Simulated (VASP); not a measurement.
# BN: single point with LDA

BN:

```xyz
4
Lattice="2.5227 0.0000 0.0000 -1.2613 2.1847 0.0000 0.0000 0.0000 4.1743" Properties=species:S:1:pos:R:3 pbc="T T T"
B     0.0000    1.4565   -0.1188
B     1.2613    0.7282    1.9684
N     0.0000    1.4565    1.6800
N     1.2613    0.7282    3.7672
```

This cell differs from its parent crystal: atoms moved along the polar distortion.

| Item | Value |
| --- | --- |
| Program | VASP 6.6.1 |
| Task | single point |
| Functional | LDA |
| Potentials or basis | VASP PAW LDA potentials, release 64 (B, N) |
| Cutoff | 600 eV |
| k mesh | 12 × 12 × 6 |
| Occupations | gaussian, width 0.01 eV |
| Spin | no spin polarisation |
| Dipole correction | no |
| Further INCAR settings | ALGO = Normal; EDIFF = 1e-06; NBANDS = 16 |

```json
{
 "Pressure": "14.7 GPa",
 "Largest force": "2.795 eV/Å",
 "Band gap on the k mesh": "4.26 eV (least direct gap 6.66 eV)"
}
```

Forces on the atoms (eV/Å):
```
B    0.000  0.000  2.795
B    0.000  0.000  2.795
N    0.000  0.000 -2.795
N    0.000  0.000 -2.795
```

Stress tensor (GPa, compression positive):
```
 8.38  0.00  0.00
 0.00  8.38  0.00
 0.00  0.00 27.48
```

Levels at points of the mesh, in eV from the valence-band top:
```csv
k point,band 5,band 6,band 7,band 8,band 9,band 10,band 11,band 12
"(0.00, 0.00, 0.00)",-4.03,-2.35,-2.35,0.00,6.73,7.55,7.55,8.73
"(0.50, 0.00, 0.00)",-7.50,-7.04,-4.79,-4.27,5.39,6.33,9.99,10.62
"(0.00, 0.00, 0.50)",-3.25,-3.25,-3.25,-3.25,8.31,8.31,8.69,8.69
"(0.50, 0.00, 0.50)",-6.03,-6.03,-3.53,-3.53,4.41,4.41,7.87,7.87
```

It took 36 s on 1 thread of Intel Xeon 8259CL (shared host), peak memory 0.14 GiB.

Caveat: the cell differs from its parent crystal (atoms moved along the polar distortion); the stress differs along the axes, from 8 to 27 GPa; forces of over 1 eV/Å act on the atoms, so gaps and moduli don't describe the material at rest. A k mesh can miss the band edges.
